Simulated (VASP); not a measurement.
# Si16Ge (a cell with a defect) in VASP: further runs, part 2 of 2

VASP 6.6.1.

## Step 3: Single point, PBE

The input, INCAR:

```
SYSTEM = Si16Ge
PREC = Accurate ; ENCUT = 520
EDIFF = 1E-6 ; ISMEAR = 0
SIGMA = 0.02 ; LREAL = Auto
LASPH = .TRUE. ; NELM = 100
ALGO = Normal ; ISIF = 2
LWAVE = .FALSE. ; LCHARG = .FALSE.
GGA = PE ; NBANDS = 53
```

The input, KPOINTS:

```
regular mesh
0
G
  2 2 2
  0 0 0
```

The input, POSCAR:

```
Si16Ge
1.0
    0.0000000000      5.4300000000      5.4300000000
    5.4300000000      0.0000000000      5.4300000000
    5.4300000000      5.4300000000      0.0000000000
Si Ge
16 1
Direct
   -0.0097790055      0.0284088398     -0.0098609576
    0.1244838858      0.1327264273      0.1244209024
    0.0116952118     -0.0031007366      0.4952128913
    0.1242791897      0.1334591160      0.6169460405
    0.0060742173      0.5040499079      0.0059290976
    0.1147936464      0.6559752302      0.1144319521
    0.0061099448      0.5043055249      0.4827296501
    0.1511204420      0.6173368324      0.6141622468
    0.4954890424     -0.0028730203      0.0110065378
    0.6169172192      0.1336717311      0.1241551565
    0.4959412523     -0.0022508287      0.4958476980
    0.6359364641      0.0945666667      0.6351506446
    0.4827862799      0.5043404236      0.0059941989
    0.6141540516      0.6171997238      0.1505693370
    0.5140489871      0.4596734807      0.5133891344
    0.6160838858      0.6168255064      0.6167943831
    0.7673844383      0.6998280847      0.7667118785
```

Potentials or basis: VASP PAW PBE potentials, release 64 (Si, Ge_d).

On the command line:

```bash
$ cat potpaw_PBE.64/Si/POTCAR potpaw_PBE.64/Ge_d/POTCAR > POTCAR
$ mpirun -np 1 vasp_std > vasp.out
```

OUTCAR:

```text
SYSTEM = Si16Ge
   PREC = Accurate
   ENCUT = 520
   EDIFF = 1E-6
   ISMEAR = 0
   LREAL = Auto
   LASPH = .TRUE.
   NELM = 100
   ISIF = 2
   GGA = PE

 ion  position               nearest neighbor table
   1  0.990  0.028  0.990-   6 2.34   2 2.34   4 2.34  10 2.34
   2  0.124  0.133  0.124-   3 2.33   9 2.33   5 2.33   1 2.34
   3  0.012  0.997  0.495-   2 2.33   4 2.33  12 2.36   8 2.38  17 2.95
   4  0.124  0.133  0.617-   7 2.33   3 2.33  11 2.33   1 2.34
   5  0.006  0.504  0.006-   6 2.32   2 2.33   8 2.46  14 2.46  17 2.62
   6  0.115  0.656  0.114-  13 2.32   7 2.32   5 2.32   1 2.34
[... 656 lines left out ...]
  Total       12.7844541     12.4347790     12.8906138      0.5155663      0.4424285     -0.2487244
  in kB       63.9680757     62.2184472     64.4992547      2.5796786      2.2137276     -1.2445130
  external PRESSURE =      63.5619259 kB  Pullay stress =       0.0000000 kB

 VOLUME and BASIS-vectors are now :
 -----------------------------------------------------------------------------
  energy-cutoff  :      520.00
  volume of cell :      320.21
      direct lattice vectors                 reciprocal lattice vectors
     0.000000000  5.430000000  5.430000000    -0.092081031  0.092081031  0.092081031
     5.430000000  0.000000000  5.430000000     0.092081031 -0.092081031  0.092081031
     5.430000000  5.430000000  0.000000000     0.092081031  0.092081031 -0.092081031

 POSITION                                       TOTAL-FORCE (eV/Angst)
 -----------------------------------------------------------------------------------
      5.53072     10.75336      5.53116        -0.053927      0.051157     -0.054745
      1.39631      1.35155      1.39665        -0.032976      0.024192     -0.033173
      8.10217      2.75251      5.47667         0.006393     -0.007517     -0.025903
      4.07470      4.02485      1.39952        -0.023997      0.028507     -0.030035
      2.76919      0.06518      2.76997        -0.035884      0.022005     -0.037392
      4.18331      1.24469      4.18527        -0.047178      0.051429     -0.047337
[... 9 lines left out ...]
      6.69856      6.69453      6.69470         0.018825      0.096754      0.018029
      7.96331      8.33014      7.96696         0.179407     -0.175021      0.180485
 -----------------------------------------------------------------------------------
    total drift:                                0.000245     -0.003963      0.004288

  FREE ENERGIE OF THE ION-ELECTRON SYSTEM (eV)
  ---------------------------------------------------
  free  energy   TOTEN  =       -86.5629465848 eV

  energy  without entropy=      -86.5597292614  energy(sigma->0) =      -86.56133792
```

OSZICAR:

```text
N       E                     dE             d eps       ncg     rms          rms(c)
DAV:   1     0.393478989340E+03    0.39348E+03   -0.30190E+04  1063   0.159E+03
DAV:   2    -0.232603166902E+02   -0.41674E+03   -0.38625E+03   933   0.391E+02
DAV:   3    -0.845951636765E+02   -0.61335E+02   -0.58938E+02  1024   0.102E+02
DAV:   4    -0.880340191079E+02   -0.34389E+01   -0.33989E+01  1096   0.286E+01
DAV:   5    -0.881306553264E+02   -0.96636E-01   -0.96336E-01  1056   0.466E+00    0.144E+01
DAV:   6    -0.870265667993E+02    0.11041E+01   -0.69324E-01  1040   0.293E+00    0.869E+00
DAV:   7    -0.865609025248E+02    0.46566E+00   -0.12394E+00  1000   0.344E+00    0.654E-01
DAV:   8    -0.865605119936E+02    0.39053E-03   -0.92025E-02  1000   0.133E+00    0.369E-01
DAV:   9    -0.865621207422E+02   -0.16087E-02   -0.62875E-03  1112   0.328E-01    0.218E-01
DAV:  10    -0.865626840624E+02   -0.56332E-03   -0.71949E-04   976   0.106E-01    0.917E-02
DAV:  11    -0.865629302828E+02   -0.24622E-03   -0.31922E-04   968   0.649E-02    0.328E-02
DAV:  12    -0.865629422675E+02   -0.11985E-04   -0.18585E-05  1096   0.191E-02    0.128E-02
DAV:  13    -0.865629464077E+02   -0.41402E-05   -0.89144E-06   968   0.123E-02    0.390E-03
DAV:  14    -0.865629465848E+02   -0.17705E-06   -0.21807E-07   584   0.262E-03
   1 F= -.86562947E+02 E0= -.86561338E+02  d E =-.321732E-02
```

stdout:

```text
POSCAR found type information on POSCAR SiGe
 POSCAR found :  2 types and      17 ions
 scaLAPACK will be used
 LDA part: xc-table for (Slater+PW92), standard interpolation
 POSCAR, INCAR and KPOINTS ok, starting setup
 FFT: planning ... GRIDC
 FFT: planning ... GRID_SOFT
 FFT: planning ... GRID
 WAVECAR not read
 entering main loop
```

Wall time 3.3 min (1 thread of Intel Xeon 6975P-C (Granite Rapids), shared host); peak memory 0.49 GiB.

What came out:

| Property | Result |
| --- | --- |
| Free energy | -86.5629 eV |
| Pressure | 6.4 GPa |
| Largest force | 0.309 eV/Å |
| Band gap on the k mesh | zero (bands 39 and 40 overlap by 0.22 eV) |

Forces on the atoms (eV/Å):
```
Si  -0.054  0.051 -0.055
Si  -0.033  0.024 -0.033
Si   0.006 -0.008 -0.026
Si  -0.024  0.029 -0.030
Si  -0.036  0.022 -0.037
Si  -0.047  0.051 -0.047
Si  -0.024  0.032 -0.035
Si   0.011 -0.022 -0.087
Si  -0.027 -0.008  0.007
Si  -0.029  0.028 -0.024
Si   0.012  0.030  0.011
Si   0.099 -0.095  0.101
Si  -0.034  0.033 -0.025
Si  -0.089 -0.024  0.010
Si   0.070 -0.065  0.073
Si   0.019  0.097  0.018
Ge   0.179 -0.175  0.180
```

Levels at points of the mesh, in eV from the Fermi level:
```
           k point  band 35  band 36  band 37  band 38  band 39  band 40  band 41  band 42  band 43  band 44
(0.00, 0.00, 0.00)    -1.68    -0.91    -0.77    -0.75    -0.46    -0.20    -0.20    -0.01     0.02     0.43
(0.50, 0.00, 0.00)    -1.54    -1.52    -1.51    -1.37    -0.26     0.30     0.66     0.76     0.83     1.22
(0.00, 0.50, 0.00)    -1.49    -1.48    -1.47    -1.46    -0.37     0.37     0.39     1.01     1.02     1.12
(0.00, 0.00, 0.50)    -1.54    -1.52    -1.51    -1.37    -0.26     0.29     0.67     0.76     0.84     1.22
(0.50, 0.50, 0.50)    -1.53    -1.52    -1.51    -1.36    -0.26     0.28     0.68     0.76     0.84     1.22
(0.50, 0.50, 0.00)    -2.15    -2.03    -1.89    -1.24     0.02     0.60     1.04     1.13     1.21     1.85
(0.00, 0.50, 0.50)    -2.14    -2.03    -1.90    -1.25     0.02     0.60     1.04     1.13     1.20     1.85
(0.50, 0.00, 0.50)    -2.13    -2.03    -1.92    -1.26     0.03     0.61     1.04     1.12     1.19     1.87
```

Caveat: the k points lie up to 0.50 Å⁻¹ apart.
